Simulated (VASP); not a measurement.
# Al2O3 in VASP: notebook

The runs below take Al2O3 through single point, with r2SCAN.

Everything below comes from runs of VASP 6.6.1. Logs are shortened: lines on timing, memory, paths and dates and some standing lists are left out, and cuts for length are marked.

### Step 1. The cell of the first run

The structure is hexagonal, space group P-6m2 (No. 187). Conventional cell: a = 2.884 Å, b = 2.884 Å, c = 9.337 Å, α = 90.00°, β = 90.00°, γ = 120.00°. Al (site symmetry 3m) has 6 O at 1.80 to 2.18 Å within 2.4 Å. O (site symmetry 3m) has 3 Al at 1.80 Å within 2.4 Å. Within 2.9 Å of O (site symmetry -6m2) lie 6 Al at 2.18 Å and 12 O at 2.66 to 2.88 Å.

### Step 2. Single point, r2SCAN

The input, POSCAR:

```
Al2O3
1.0
    2.8843250000      0.0000000000      0.0000000000
   -1.4421620000      2.4978990000      0.0000000000
    0.0000000000      0.0000000000      9.3367540000
Al O
2 3
Direct
    0.0000000000      0.0000000000      0.1499920000
    0.0000000000      0.0000000000      0.8500080000
    0.3333333333      0.6666666667      0.2223170000
    0.6666666667      0.3333333333      0.0000000000
    0.3333333333      0.6666666667      0.7776830000
```

The input, INCAR.step1:

```
PREC     = Accurate       # precision mode
ENCUT    = 520            # plane-wave cutoff, eV
ISMEAR   = -1             # smearing method
SIGMA    = 0.3            # smearing width, eV
LREAL    = False          # projectors in reciprocal space
LASPH    = True           # aspherical terms in the spheres
NELM     = 100            # most SCF steps
NBANDS   = 20             # bands
ISYM     = 0            
GGA      = PE             # functional
ALGO     = Normal         # electronic algorithm
EDIFF    = 1E-4           # SCF threshold, eV
LWAVE    = True           # write WAVECAR
LCHARG   = False          # write CHGCAR
```

The input, INCAR.step2:

```
PREC     = Accurate       # precision mode
ENCUT    = 520            # plane-wave cutoff, eV
EDIFF    = 1E-6           # SCF threshold, eV
ISMEAR   = -1             # smearing method
SIGMA    = 0.3            # smearing width, eV
LREAL    = False          # projectors in reciprocal space
LASPH    = True           # aspherical terms in the spheres
NELM     = 100            # most SCF steps
ALGO     = Normal         # electronic algorithm
ISIF     = 2              # what is computed and relaxed
LWAVE    = False          # write WAVECAR
LCHARG   = False          # write CHGCAR
METAGGA  = R2SCAN         # meta-GGA
LMIXTAU  = True         
NBANDS   = 20             # bands
ISYM     = 0            
ISTART   = 1
```

The input, KPOINTS:

```
Automatic mesh
0
Gamma
  7 7 2
  0.5 0.5 0.5
```

Potentials or basis: VASP PAW PBE potentials, release 64 (Al, O).

Command:

```
cat potpaw_PBE.64/Al/POTCAR potpaw_PBE.64/O/POTCAR > POTCAR
cp INCAR.step1 INCAR
mpirun -np 1 vasp_std > vasp.out
cp INCAR.step2 INCAR
mpirun -np 1 vasp_std > vasp.out
```

OUTCAR:

```text
PREC = Accurate
   ENCUT = 520
   EDIFF = 1E-6
   ISMEAR = -1
   LREAL = False
   LASPH = True
   NELM = 100
   ISIF = 2
   METAGGA = R2SCAN
   ISYM = 0
   ISTART = 1

 ion  position               nearest neighbor table
   1  0.000  0.000  0.150-   3 1.80   3 1.80   3 1.80   4 2.18   4 2.18   4 2.18   2 2.80
   2  0.000  0.000  0.850-   5 1.80   5 1.80   5 1.80   4 2.18   4 2.18   4 2.18   1 2.80
   3  0.333  0.667  0.222-   1 1.80   1 1.80   1 1.80
   4  0.667  0.333  0.000-   1 2.18   2 2.18   1 2.18   2 2.18   1 2.18   2 2.18
   5  0.333  0.667  0.778-   2 1.80   2 1.80   2 1.80

IMPORTANT INFORMATION: All symmetrisations will be switched off!
NOSYMM: (Re-)initialisation of all symmetry stuff for point group C_1.

----------------------------------------------------------------------------------------

                                     Primitive cell

  volume of cell :      67.2690

  direct lattice vectors                    reciprocal lattice vectors
     2.884325000  0.000000000  0.000000000     0.346701568  0.200168152  0.000000000
    -1.442162000  2.497899000  0.000000000     0.000000000  0.400336443  0.000000000
     0.000000000  0.000000000  9.336754000     0.000000000  0.000000000  0.107103604

  length of vectors
     2.884325000  2.884324990  9.336754000     0.400336441  0.400336443  0.107103604

  position of ions in fractional coordinates (direct lattice)
     0.000000000  0.000000000  0.149992000
     0.000000000  0.000000000  0.850008000
     0.333333333  0.666666667  0.222317000
     0.666666667  0.333333333  0.000000000
     0.333333333  0.666666667  0.777683000

  ion indices of the primitive-cell ions
   primitive index   ion index
                 1           1
                 2           2
                 3           3
                 4           4
                 5           5

----------------------------------------------------------------------------------------

 KPOINTS: Automatic mesh

Automatic generation of k-mesh.
 Grid dimensions read from file:
 generate k-points for:    7    7    2

 Generating k-lattice:

  Cartesian coordinates                     Fractional coordinates (reciprocal lattice)
     0.049528795  0.028595450  0.000000000     0.142857143  0.000000000  0.000000000
     0.000000000  0.057190920  0.000000000     0.000000000  0.142857143  0.000000000
     0.000000000  0.000000000  0.053551802     0.000000000  0.000000000  0.500000000

  Length of vectors
     0.057190920  0.057190920  0.053551802

  Shift w.r.t. Gamma in fractional coordinates (k-lattice)
     0.500000000  0.500000000  0.500000000

 Subroutine IBZKPT returns following result:
 ===========================================

 Found    147 irreducible k-points:

 Following reciprocal coordinates:
            Coordinates               Weight
  0.071429  0.071429  0.250000      2.000000
 -0.071429  0.142857  0.250000      2.000000
 -0.142857  0.071429  0.250000      2.000000
 -0.071429 -0.071429  0.250000      2.000000
  0.071429 -0.142857  0.250000      2.000000
  0.142857 -0.071429  0.250000      2.000000
[... 16 lines left out ...]
  0.071429 -0.428571  0.250000      2.000000
  0.428571 -0.357143  0.250000      2.000000
 [... further k-points ...]
   k-points           NKPTS =    147   k-points in BZ     NKDIM =    147   number of bands    NBANDS=     20
   number of dos      NEDOS =    301   number of ions     NIONS =      5
   total plane-waves  NPLWV =  40320
   dimension x,y,z NGX =    24 NGY =   24 NGZ =   70
   dimension x,y,z NGXF=    48 NGYF=   48 NGZF=  140
   ions per type =               2   3
   NGX,Y,Z   is equivalent  to a cutoff of  13.83, 13.83, 12.46 a.u.
   NGXF,Y,Z  is equivalent  to a cutoff of  27.67, 27.67, 24.93 a.u.
 SYSTEM =  unknown system
   PREC   = accura    normal or accurate (medium, high low for compatibility)
   ISTART =      1    job   : 0-new  1-cont  2-samecut
   ICHARG =      0    charge: 1-file 2-atom 10-const
   ISPIN  =      1    spin polarized calculation?
   LNONCOLLINEAR =      F non collinear calculations
   LSORBIT =      F    spin-orbit coupling
   LASPH  =      T    aspherical Exc in radial PAW
   ENCUT  =  520.0 eV  38.22 Ry    6.18 a.u.   5.36  5.36 17.36*2*pi/ulx,y,z
   NELM   =    100;   NELMIN=  2; NELMDL=  0     # of ELM steps
   EDIFF  = 0.1E-05   stopping-criterion for ELM
   LREAL  =      F    real-space projection
   EDIFFG = 0.1E-04   stopping-criterion for IOM
   NSW    =      0    number of steps for IOM
   IBRION =     -1    ionic relax: 0-MD 1-quasi-New 2-CG
   NFREE  =      0    steps in history (QN), initial steepest desc. (CG)
   ISIF   =      2    stress and relaxation
   ISYM   =      0    0-nonsym 1-usesym 2-fastsym
   POTIM  = 0.5000    time-step for ionic-motion
   TEBEG  =    0.0;   TEEND  =   0.0 temperature during run
   PSTRESS=    0.0 pullay stress
   NELECT =      24.0000    total number of electrons
   NUPDOWN=      -1.0000    fix difference up-down
   EMIN   =  10.00;   EMAX   =-10.00  energy-range for DOS
   EFERMI =   0.00;   METHOD = LEGACY
   ISMEAR =    -1;   SIGMA  =   0.30  broadening in eV -4-tet -1-fermi 0-gaus
   EFERMI_NEDOS =   21; number of points for ismear=-14 and -15
   IALGO  =     38    algorithm
   IMIX   =      4    mixing-type and parameters
     AMIX     =   0.40;   BMIX     =  1.00
     AMIX_MAG =   1.60;   BMIX_MAG =  1.00
  volume/ion in A,a.u.               =      13.45        90.79
  Fermi-wavevector in a.u.,A,eV,Ry     =   1.161111  2.194181 18.343072  1.348178
  Thomas-Fermi vector in A             =   2.297686
   LORBIT       =      0    0 simple, 1 ext, 2 COOP (PROOUT), +10 PAW based schemes
   METAGGA = R2SCAN    functional components
   LHFCALC =     F    Hartree Fock is set to
   AEXX    =    0.0000 exact exchange contribution
   IVDW    =     0    specifies the selected vdW correction
   LEPSILON=     F    determine dielectric tensor
   LRPA    =     F    only Hartree local field effects (RPA)
 non-spin polarized calculation
  energy-cutoff  :      520.00
  volume of cell :       67.27
 maximum number of plane-waves:      1830
 NGX is ok and might be reduce to    24
   NGX = 11   NGY = 11   NGZ = 35

 number of electron      23.9999983 magnetization

 Free energy of the ion-electron system (eV)
  ---------------------------------------------------
  ext. energy  EPLUGINS =         0.00000000
  ---------------------------------------------------
  free energy    TOTEN  =       -46.79062486 eV

  energy without entropy =      -46.79050498  energy(sigma->0) =      -46.79056492

 E-fermi :   3.8370     XC(G=0):  -8.7589

 val. band max:        0.4555664540   @ k =  -0.2143   0.1429  -0.2500
 cond. band min:       6.4326916025   @ k =   0.0000   0.0714   0.2500
 fundamental gap:      5.9771251485
 Fermi energy:         3.8370334075

 k-point     1 :       0.0714    0.0714    0.2500
  band No.  band energies     occupation
      1     -19.0233      2.00000
      2     -18.0267      2.00000
      3     -16.9764      2.00000
      4      -4.4676      2.00000
      5      -2.1339      2.00000
      6      -1.4984      2.00000
[... 12 lines left out ...]
     19      15.1876      0.00000
     20      16.0514      0.00000

 k-point     2 :      -0.0714    0.1429    0.2500
  band No.  band energies     occupation
      1     -19.0233      2.00000
      2     -18.0267      2.00000
      3     -16.9764      2.00000
      4      -4.4676      2.00000
      5      -2.1339      2.00000
      6      -1.4984      2.00000
[... 12 lines left out ...]
     19      15.1876      0.00000
     20      16.0514      0.00000

 k-point     3 :      -0.1429    0.0714    0.2500
  band No.  band energies     occupation
      1     -19.0233      2.00000
      2     -18.0267      2.00000
      3     -16.9764      2.00000
      4      -4.4676      2.00000
      5      -2.1339      2.00000
      6      -1.4984      2.00000
[... 12 lines left out ...]
     19      15.1876      0.00000
     20      16.0514      0.00000

 k-point     4 :      -0.0714   -0.0714    0.2500
  band No.  band energies     occupation
      1     -19.0233      2.00000
      2     -18.0267      2.00000
      3     -16.9764      2.00000
      4      -4.4676      2.00000
      5      -2.1339      2.00000
      6      -1.4984      2.00000
[... 12 lines left out ...]
     19      15.1876      0.00000
     20      16.0514      0.00000

 k-point     5 :       0.0714   -0.1429    0.2500
  band No.  band energies     occupation
      1     -19.0233      2.00000
      2     -18.0267      2.00000
      3     -16.9764      2.00000
      4      -4.4676      2.00000
      5      -2.1339      2.00000
      6      -1.4984      2.00000
[... 12 lines left out ...]
     19      15.1876      0.00000
     20      16.0514      0.00000

 k-point     6 :       0.1429   -0.0714    0.2500
  band No.  band energies     occupation
      1     -19.0233      2.00000
      2     -18.0267      2.00000
      3     -16.9764      2.00000
      4      -4.4676      2.00000
      5      -2.1339      2.00000
      6      -1.4984      2.00000
[... 12 lines left out ...]
     19      15.1876      0.00000
     20      16.0514      0.00000

 k-point     7 :       0.2143    0.0714    0.2500
  band No.  band energies     occupation
      1     -18.4748      2.00000
      2     -17.6495      2.00000
      3     -16.8324      2.00000
      4      -4.4496      2.00000
      5      -3.6142      2.00000
      6      -2.7328      2.00000
[... 12 lines left out ...]
     19      14.1685      0.00000
     20      15.2386      0.00000
[... 277 lines left out ...]
 k-point    20 :      -0.0714    0.4286    0.2500
  band No.  band energies     occupation
      1     -17.7455      2.00000
      2     -17.2320      2.00000
      3     -16.7994      2.00000
      4      -5.0797      2.00000
      5      -5.0514      2.00000
      6      -3.6594      2.00000
[... 12 lines left out ...]
     19      14.6816      0.00000
     20      15.8471      0.00000

 k-point    21 :      -0.4286    0.3571    0.2500
  band No.  band energies     occupation
      1     -17.7455      2.00000
      2     -17.2320      2.00000
      3     -16.7994      2.00000
      4      -5.0797      2.00000
      5      -5.0514      2.00000
      6      -3.6594      2.00000
[... 12 lines left out ...]
     19      14.6816      0.00000
     20      15.8471      0.00000

 k-point    22 :      -0.3571   -0.0714    0.2500
  band No.  band energies     occupation
      1     -17.7455      2.00000
      2     -17.2320      2.00000
      3     -16.7994      2.00000
      4      -5.0797      2.00000
      5      -5.0514      2.00000
      6      -3.6594      2.00000
[... 12 lines left out ...]
     19      14.6816      0.00000
     20      15.8471      0.00000

 k-point    23 :       0.0714   -0.4286    0.2500
  band No.  band energies     occupation
      1     -17.7455      2.00000
      2     -17.2320      2.00000
      3     -16.7994      2.00000
      4      -5.0797      2.00000
      5      -5.0514      2.00000
      6      -3.6594      2.00000
[... 12 lines left out ...]
     19      14.6816      0.00000
     20      15.8471      0.00000

 k-point    24 :       0.4286   -0.3571    0.2500
  band No.  band energies     occupation
      1     -17.7455      2.00000
      2     -17.2320      2.00000
      3     -16.7994      2.00000
      4      -5.0797      2.00000
      5      -5.0514      2.00000
      6      -3.6594      2.00000
[... 12 lines left out ...]
     19      14.6816      0.00000
     20      15.8471      0.00000

 [... further k-points ...]
[... 5 lines left out ...]
  --------------------------------------------------------------------------------------
  -------------------------------------------------------------------------------------
  Total       -2.2107650     -2.2107770     -1.4779130     -0.0000107     -0.0000000     -0.0000000
  in kB      -52.6548248    -52.6551106    -35.2001453     -0.0002549     -0.0000000     -0.0000001
  external PRESSURE =     -46.8366936 kB  Pullay stress =       0.0000000 kB

 VOLUME and BASIS-vectors are now :
 -----------------------------------------------------------------------------
  energy-cutoff  :      520.00
  volume of cell :       67.27
      direct lattice vectors                 reciprocal lattice vectors
     2.884325000  0.000000000  0.000000000     0.346701568  0.200168152  0.000000000
    -1.442162000  2.497899000  0.000000000     0.000000000  0.400336443  0.000000000
     0.000000000  0.000000000  9.336754000     0.000000000  0.000000000  0.107103604

 POSITION                                       TOTAL-FORCE (eV/Angst)
 -----------------------------------------------------------------------------------
      0.00000      0.00000      1.40044        -0.000000      0.000000      0.148288
      0.00000      0.00000      7.93632        -0.000000      0.000000     -0.148288
      0.00000      1.66527      2.07572        -0.000001      0.000000     -0.434810
      1.44216      0.83263      0.00000         0.000002     -0.000001      0.000000
      0.00000      1.66527      7.26103        -0.000000      0.000000      0.434810
 -----------------------------------------------------------------------------------
    total drift:                                0.000003     -0.000002      0.000000

  FREE ENERGIE OF THE ION-ELECTRON SYSTEM (eV)
  ---------------------------------------------------
  free  energy   TOTEN  =       -46.7906248647 eV

  energy  without entropy=      -46.7905049804  energy(sigma->0) =      -46.79056492
```

Run time: 8.6 min. Hardware: 1 thread of Intel Xeon Platinum 8375C at 2.90GHz (Ice Lake), shared host; peak memory 0.3 GiB.

Results:

* Free energy: -46.7906 eV
* Pressure: -4.7 GPa
* Largest force: 0.435 eV/Å
* Band gap on the k mesh: 5.98 eV, indirect (least direct gap 6.11 eV)

Forces in eV/Å, atoms in the order of the input:
```
Al   0.000  0.000  0.148
Al   0.000  0.000 -0.148
O    0.000  0.000 -0.435
O    0.000  0.000  0.000
O    0.000  0.000  0.435
```

Stress tensor (GPa, compression positive):
```
-5.27  0.00  0.00
 0.00 -5.27  0.00
 0.00  0.00 -3.52
```

Caveat: the PAW data sets were made with another functional, which shifts forces and pressure a little. A k mesh can miss the band edges.

### Step 3. Single point, r2SCAN

Edit POSCAR of step 2 so:

```diff
@@ -11,3 +11,3 @@
     0.3333333333      0.6666666667      0.2223170000
-    0.6666666667      0.3333333333      0.0000000000
+    0.6666666667      0.3333333333      0.0053551802
     0.3333333333      0.6666666667      0.7776830000
```

The input, INCAR.step1:

```
SYSTEM = Al2O3
ALGO = Normal
EDIFF = 1E-4
ENCUT = 520
GGA = PE
ISMEAR = -1
ISYM = 0
LASPH = .TRUE.
LCHARG = .FALSE.
LREAL = .FALSE.
LWAVE = .TRUE.
NBANDS = 20
NELM = 80
PREC = Accurate
SIGMA = 0.3
```

The input, INCAR.step2:

```
SYSTEM = Al2O3
ALGO = Normal
EDIFF = 1E-6
ENCUT = 520
ISIF = 2
ISMEAR = -1
ISTART = 1
ISYM = 0
LASPH = .TRUE.
LCHARG = .FALSE.
LMIXTAU = .TRUE.
LREAL = .FALSE.
LWAVE = .FALSE.
METAGGA = R2SCAN
NBANDS = 20
NELM = 80
PREC = Accurate
SIGMA = 0.3
```

KPOINTS is that of step 2.

Potentials or basis: VASP PAW PBE potentials, release 64 (Al, O).

Command:

```
cat potpaw_PBE.64/Al/POTCAR potpaw_PBE.64/O/POTCAR > POTCAR
cp INCAR.step1 INCAR
mpirun -np 1 vasp_std > vasp.out
cp INCAR.step2 INCAR
mpirun -np 1 vasp_std > vasp.out
```

OUTCAR:

```text
SYSTEM = Al2O3
   EDIFF = 1E-6
   ENCUT = 520
   ISIF = 2
   ISMEAR = -1
   ISTART = 1
   ISYM = 0
   LASPH = .TRUE.
   LREAL = .FALSE.
   METAGGA = R2SCAN
   NELM = 80
   PREC = Accurate

 ion  position               nearest neighbor table
   1  0.000  0.000  0.150-   3 1.80   3 1.80   3 1.80   4 2.14   4 2.14   4 2.14   2 2.80
   2  0.000  0.000  0.850-   5 1.80   5 1.80   5 1.80   4 2.21   4 2.21   4 2.21   1 2.80
   3  0.333  0.667  0.222-   1 1.80   1 1.80   1 1.80
[... 720 lines left out ...]
  -------------------------------------------------------------------------------------
  Total       -2.1638672     -2.1638794     -1.4484472     -0.0000110     -0.0000001      0.0000001
  in kB      -51.5378375    -51.5381283    -34.4983445     -0.0002617     -0.0000026      0.0000024
  external PRESSURE =     -45.8581034 kB  Pullay stress =       0.0000000 kB

 VOLUME and BASIS-vectors are now :
 -----------------------------------------------------------------------------
  energy-cutoff  :      520.00
  volume of cell :       67.27
      direct lattice vectors                 reciprocal lattice vectors
     2.884325000  0.000000000  0.000000000     0.346701568  0.200168152  0.000000000
    -1.442162000  2.497899000  0.000000000     0.000000000  0.400336443  0.000000000
     0.000000000  0.000000000  9.336754000     0.000000000  0.000000000  0.107103604

 POSITION                                       TOTAL-FORCE (eV/Angst)
 -----------------------------------------------------------------------------------
      0.00000      0.00000      1.40044        -0.000000      0.000000      0.456949
      0.00000      0.00000      7.93632        -0.000001      0.000000      0.123927
      0.00000      1.66527      2.07572        -0.000000      0.000000     -0.276694
      1.44216      0.83263      0.05000         0.000002     -0.000001     -0.882416
      0.00000      1.66527      7.26103        -0.000000      0.000000      0.578234
 -----------------------------------------------------------------------------------
    total drift:                                0.000004     -0.000002     -0.004512

  FREE ENERGIE OF THE ION-ELECTRON SYSTEM (eV)
  ---------------------------------------------------
  free  energy   TOTEN  =       -46.7685567430 eV

  energy  without entropy=      -46.7684145351  energy(sigma->0) =      -46.76848564
```

OUTCAR.step1:

```text
SYSTEM = Al2O3
   EDIFF = 1E-4
   ENCUT = 520
   GGA = PE
   ISMEAR = -1
   ISYM = 0
[... 747 lines left out ...]
      0.00000      1.66527      2.07572         0.000009     -0.000001      0.161934
      1.44216      0.83263      0.05000         0.000001      0.000002     -0.858330
      0.00000      1.66527      7.26103         0.000000     -0.000004      0.117046
 -----------------------------------------------------------------------------------
    total drift:                                0.000011     -0.000001      0.002040

  FREE ENERGIE OF THE ION-ELECTRON SYSTEM (eV)
  ---------------------------------------------------
  free  energy   TOTEN  =       -36.3636706684 eV

  energy  without entropy=      -36.3631751471  energy(sigma->0) =      -36.36342291
```

Run time: 9.1 min. Hardware: 1 thread of Intel Xeon Platinum 8375C at 2.90GHz (Ice Lake), shared host; peak memory 0.3 GiB.

Results:

* Free energy: -46.7686 eV
* Pressure: -4.6 GPa
* Largest force: 0.882 eV/Å
* Band gap on the k mesh: 5.88 eV, indirect (least direct gap 6.04 eV)

Forces on the atoms (eV/Å):
```
Al   0.000  0.000  0.457
Al   0.000  0.000  0.124
O    0.000  0.000 -0.277
O    0.000  0.000 -0.882
O    0.000  0.000  0.578
```

Stress tensor (GPa, compression positive):
```
-5.15  0.00  0.00
 0.00 -5.15  0.00
 0.00  0.00 -3.45
```

Levels at points of the mesh, in eV from the valence-band top:
```
           k point  band 10  band 11  band 12  band 13  band 14  band 15
(0.07, 0.07, 0.25)    -0.95    -0.65    -0.05     6.40     8.38     9.39
```

Caveat: the PAW data sets were made with another functional, which shifts forces and pressure a little. r2SCAN opens gaps a little over a GGA but as a rule still falls short of measured ones.

(Part 1 of 2 ends here.)
